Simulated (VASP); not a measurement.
A run of VASP 6.6.1:

File INCAR:

```
ALGO = Normal
EDIFF = 1E-7
ENCUT = 520
GGA = PE
ISIF = 2
ISMEAR = -1
LASPH = True
LCHARG = False
LREAL = False
LWAVE = False
NBANDS = 16
NELM = 100
PREC = Accurate
SIGMA = 0.1
```

Contents of KPOINTS:

```
k-points
0
Gamma
  4 4 2
```

File POSCAR:

```
Mg3Sb2
1.0
    4.6513765300      0.0000003100      0.0000000000
   -2.3256880000      4.0282103900      0.0000000000
    0.0000000000      0.0000000000      7.3536810000
Mg Sb
3 2
Direct
    0.3136693561      0.6588275303      0.6677593167
    0.7285461439      0.4148176516      0.3816555273
   -0.0694730261     -0.0214075160     -0.0186785366
    0.3395576185      0.6854209754      0.2406921105
    0.6658834858      0.3041516393      0.7531724588
```

Potentials or basis: VASP PAW PBE potentials, release 64 (Mg, Sb).

Launch:

```sh
$ cat potpaw_PBE.64/Mg/POTCAR potpaw_PBE.64/Sb/POTCAR > POTCAR
$ mpirun -np 1 vasp_std > vasp.out
```

Hardware: 1 thread of AMD EPYC 7R43 64-Core Processor (Zen 3), on a shared host.

Q: How long does it take, and how much memory?

A: It took 50 s on 1 thread of AMD EPYC 7R43 64-Core Processor (Zen 3) (shared host), peak memory 0.21 GiB. Counts: scf iterations 14, k points 20.
